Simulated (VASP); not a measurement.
Set up this calculation in VASP 6.6.1, as the native input.

```yaml
Task: single point
Functional: PBE
Potentials_or_basis: VASP PAW PBE potentials, release 64 (Mn_sv, O)
Cutoff: 700 eV
k_mesh: 12 × 12 × 12
Occupations: gaussian, width 0.05 eV
Spin: collinear spin, ferromagnetic start
Starting_moments: "[2.49, 0.05, 0.05] μB"
Dipole_correction: no
Further_INCAR_settings: ALGO = Normal; EDIFF = 1e-06; NBANDS = 24
```

The structure of MnO2 lies in POSCAR:

```
MnO2
1.0
   -1.4284348394      2.4741217171      0.0000000000
   -2.8568696788      0.0000000000      0.0000000000
   -1.4284348394      0.8247072390      4.5839315268
Mn O
1 2
Direct
   -0.0036358891     -0.0036358891      0.0109076673
    0.7356355100      0.7356355100      0.7930934700
    0.2643644900      0.2643644900      0.2069065300
```

The input as run:

INCAR

```
  ALGO = Normal
  EDIFF = 1E-6
  ENCUT = 700
  GGA = PE
  GGA_COMPAT = F
  ISIF = 2
  ISMEAR = 0
  ISPIN = 2
  LASPH = T
  LCHARG = T
  LELF = T
  LMAXMIX = 4
  LORBIT = 11
  LREAL = F
  LVHAR = T
  LWAVE = F
  MAGMOM = 2.49 0.05 0.05
  NBANDS = 24
  NELM = 200
  PREC = Accurate
  SIGMA = 0.05
```

KPOINTS

```
k-points
0
Gamma
  12 12 12
```

Potentials or basis: VASP PAW PBE potentials, release 64 (Mn_sv, O).

Command:

```sh
$ cat potpaw_PBE.64/Mn_sv/POTCAR potpaw_PBE.64/O/POTCAR > POTCAR
$ mpirun -np 1 vasp_std > vasp.out
```

It gave:

The pressure is 4.8 GPa. The largest force is 1.292 eV/Å and the band gap on the k mesh is 0.86 eV (least direct gap 0.93 eV). The net moment is 3.00 μB per cell. The site moments are Mn +2.72; O +0.03, +0.06 μB and the valence electrons inside the program's atomic spheres are Mn 12.78; O 4.98, 5.03.

Caveat: the cell stands under pressure; a cell with one magnetic atom can't hold antiferromagnetic order, which such compounds often take; forces of over 1 eV/Å act on the atoms, so gaps and moduli don't describe the material at rest.

Wall time 8.3 min on 1 thread of Intel(R) Xeon(R) Platinum 8488C (Sapphire Rapids) (shared host), peak memory 0.44 GiB.
